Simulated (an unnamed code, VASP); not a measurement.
## TiAl3 in VASP and in the unnamed code

Contents of INCAR:

```
SYSTEM = TiAl3
PREC = Accurate
ENCUT = 600
EDIFF = 1E-6
ISMEAR = 0
SIGMA = 0.1
LREAL = .False.
LASPH = .True.
NELM = 80
ALGO = Fast
ISIF = 3
LWAVE = .False.
LCHARG = .False.
GGA = PE
IVDW = 12
IBRION = 2
NSW = 70
EDIFFG = -0.005
```

The input KPOINTS:

```
Automatic mesh
0
Gamma
  16 16 16
  0 0 0
```

Contents of POSCAR:

```
TiAl3
1.0
   -1.9226734295      1.9226734295      4.3114047958
    1.9226734295     -1.9226734295      4.3114047958
    1.9226734295      1.9226734295     -4.3114047958
Ti Al
1 3
Direct
    0.0000000000      0.0000000000      0.0000000000
    0.5000000000      0.5000000000      0.0000000000
    0.7500000000      0.2500000000      0.5000000000
    0.2500000000      0.7500000000      0.5000000000
```

Input for the unnamed code:

```yaml
crystal:
  lattice:
    - [-1.9226734291, 1.9226734291, 4.3114047973]
    - [1.9226734291, -1.9226734291, 4.3114047973]
    - [1.9226734291, 1.9226734291, -4.3114047973]
  atoms:
    - { symbol: Ti, position: [0.0, 0.0, 0.0] }
    - { symbol: Al, position: [0.5, 0.5, 0.0] }
    - { symbol: Al, position: [0.75, 0.25, 0.5] }
    - { symbol: Al, position: [0.25, 0.75, 0.5] }
basis:
  ecutwfc: 420
kpoints:
  mp_grid: { grid: [16, 16, 16] }
hamiltonian:
  xc: pbe
  dispersion: d3bj
scf:
  occupations: { method: gaussian, width: 0.1 }
output:
  forces: true
  stress: true
  eigenvalues: true
relax:
  adjacent_minimum: "off"
  f_tol: 0.005
  max_steps: 50
  cell: { stress_tol: 0.05 }
```

Alike in both runs: task relaxation of cell and atoms; functional PBE; dispersion D3(BJ); k mesh 16 × 16 × 16; occupations gaussian, width 0.1 eV; no spin polarisation.

|  | VASP | unnamed code |
| --- | --- | --- |
| version | VASP 6.6.1 | unnamed code |
| potentials or method | VASP PAW PBE potentials, release 64 (Ti_sv, Al) | scalar-relativistic, plane waves, PAW |
| plane-wave cutoff (eV) | 600 | 420 |
| valence electrons in the cell | 21 | 21 |

```tsv
	VASP	unnamed code	unnamed code less VASP
gap on the k mesh at the Fermi level, each at its own relaxed structure (eV)	none	none	-
relaxed volume (Å³/atom)	15.28	15.29	+0.014
relaxed length of the cell vector where the two differ most in proportion (Å)	5.023	5.025	+0.0022
```

A gap of «none» marks a metal or a gap that the smearing closes.

Time and hardware:

|  | VASP | unnamed code |
| --- | --- | --- |
| wall time | not given | 100 s |
| run on | 1 core | 1 thread |
| processor | Intel Xeon 6975P-C (Granite Rapids) | Arm Neoverse V1 |
| launch command | `mpirun -np 1 vasp_std > vasp.out` | `dft run input.yaml --threads 1 --pin off --max-ram 2560MiB --backend cpu --events-out ev --progress --plain --runs-dir out` |

Each time is that of a single run on a shared host, so it is rough. The unnamed code's time covers its whole relaxation, of 5 steps. The unnamed code was a development build.
